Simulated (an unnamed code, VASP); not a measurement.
Two plane-wave programs on Ag

```
Ag
1.0
     1.49243    0.86166    7.29946
    -1.49243    0.86166    7.29946
     0.00000   -1.72331    7.29946
Ag
3
Direct
  0.22228 0.22228 0.22228
  0.77772 0.77772 0.77772
  0.00000 0.00000 0.00000
```

Alike in both runs: task single point; functional LDA; k mesh 10 × 10 × 10; occupations fermi-dirac, width 0.05 eV; no spin polarisation.

|  | VASP | unnamed code |
| --- | --- | --- |
| version | VASP 6.6.1 | unnamed code |
| potentials or method | VASP PAW LDA potentials, release 64 (Ag) | unnamed-code PAW |
| plane-wave cutoff (eV) | 520 | 420 |
| valence electrons in the cell | 33 | 57 |

VASP gave:

- gap on the k mesh at the Fermi level (eV): none
- pressure (GPa): -13.6
- traceless stress, the component that is largest in VASP (GPa): -0.36

**Question.** What did the unnamed code give for the same quantities?

**Answer.** gap on the k mesh at the Fermi level (eV): none; pressure (GPa): -13.7; traceless stress, the component that is largest in VASP (GPa): -0.36.

LDA's correlation is that of Perdew and Zunger in VASP and of Perdew and Wang (1992) in the unnamed code. A gap of «none» marks a metal or a gap that the smearing closes. VASP's potentials hold 33 valence electrons a cell and the unnamed code's 57, so a difference there can come from the potentials and not from the codes.

Time and hardware:

|  | VASP | unnamed code |
| --- | --- | --- |
| wall time | not given | 4 s |
| run on | 1 core | 2 threads |
| processor | Intel Xeon 6975P-C (Granite Rapids) | AMD EPYC 7R13 (Zen 3) |
| launch command | `mpirun -np 1 vasp_std > vasp.out` | `dft run input.yaml --threads 2 --pin off --max-ram 5632MiB --backend cpu --events-out ev --progress --plain --runs-dir out` |

Each time is that of a single run on a host shared with other jobs, which can slow it. A time includes anything else that the run computed. The unnamed code was a development build.
